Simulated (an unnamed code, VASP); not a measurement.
**BN: VASP beside the unnamed code**

```
CELL_PARAMETERS angstrom
0.00000 2.08351 1.35428
2.08351 0.00000 1.35428
2.08351 2.08351 0.00000
ATOMIC_POSITIONS crystal
B 0.00000 0.00000 0.00000
N 0.75000 0.75000 0.75000
```

Alike in both runs: task single point; functional r2SCAN; k mesh 12 × 12 × 12; occupations gaussian, width 0.05 eV; no spin polarisation.

|  | VASP | unnamed code |
| --- | --- | --- |
| version | VASP 6.6.1 | unnamed code |
| potentials or method | VASP PAW PBE potentials, release 64 (B_h, N_h) | scalar-relativistic, plane waves, PAW |
| plane-wave cutoff (eV) | 1460 | 500 |
| valence electrons in the cell | 8 | 8 |

```tsv
	VASP	unnamed code	unnamed code less VASP
gap on the k mesh at the Fermi level (eV)	0.32	0.34	+0.017
least direct gap on the mesh (eV)	5.72	5.73	+0.008
pressure (GPa)	-5.6	-5.4	+0.21
traceless stress, the component that is largest in VASP (GPa)	111.09	110.99	-0.102
```

VASP's potentials were made for PBE, not for r2SCAN.

Run times:

|  | VASP | unnamed code |
| --- | --- | --- |
| wall time | not given | 2 s |
| run on | 1 core | 1 thread |
| processor | Intel Xeon 6975P-C (Granite Rapids) | Intel Xeon 6975P-C (Granite Rapids) |
| launch command | `mpirun -np 1 vasp_std > vasp.out` | `dft run input.yaml --threads 1 --pin off --max-ram 2560MiB --backend cpu --events-out ev --progress --plain --runs-dir out` |

Each time is that of a single run on a host shared with other jobs, which can slow it. A run may also have computed things that aren't shown. The unnamed code was a development build. These times show the scale of the cost.
